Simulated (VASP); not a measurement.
Here is a VASP 6.6.1 calculation.

Contents of INCAR:

```
ALGO = Normal
DIPOL = 0.5 0.5 0.350
EDIFF = 1E-6
ENCUT = 520
GGA = PE
GGA_COMPAT = F
IDIPOL = 3
ISIF = 2
ISMEAR = 0
ISPIN = 2
LASPH = T
LCHARG = F
LDIPOL = T
LORBIT = 11
LREAL = F
LWAVE = F
MAGMOM = 0 0 0 0 0 0 1
NBANDS = 40
NELM = 200
NELMDL = -8
PREC = Accurate
SIGMA = 0.05
```

Contents of KPOINTS:

```
k-points
0
Gamma
  8 8 1
```

The input POSCAR:

```
Ga3HN3
1.0
    3.2165072845      0.0000000000      0.0000000000
    0.0000000000      3.2165072845      0.0000000000
    0.0000000000      0.0000000000     21.2198073008
N Ga H
3 3 1
Direct
    0.0000000000      0.5000000000      0.1885031256
    0.5000000000      0.0000000000      0.2956866679
    0.0000000000      0.5000000000      0.4029970648
    0.5000000000      0.5000000000      0.2420948967
    0.0000000000      0.0000000000      0.3470972837
    0.5000000000      0.5000000000      0.4580535140
    0.7500000000      0.7500000000      0.5137055163
```

Potentials or basis: VASP PAW PBE potentials, release 64 (N, Ga_d, H).

Command:

```console
$ cat potpaw_PBE.64/N/POTCAR potpaw_PBE.64/Ga_d/POTCAR potpaw_PBE.64/H/POTCAR > POTCAR
$ mpirun -np 1 vasp_std > vasp.out
```

Q: What does it give for the site moments?

A: N -0.06, -0.02, +0.00; Ga -0.01, -0.00, +0.00; H +0.00 μB.

Q: Estimate the net moment.

A: -0.10 μB per cell.

Q: Estimate the largest force.

A: 2.390 eV/Å.

Forces on the atoms (eV/Å):
```
N    0.009 -0.028  1.547
N    0.044 -0.045  1.009
N    0.430 -0.363  0.699
Ga   0.012  0.023 -2.390
Ga   0.111  0.116 -0.344
Ga   0.465  0.379 -0.540
H   -1.072 -0.081  0.018
```

The PBE single point behind this (7 atoms in its input) needed 41 min (wall time) on one MPI rank of virtual AMD Turin. The host was shared with other jobs.
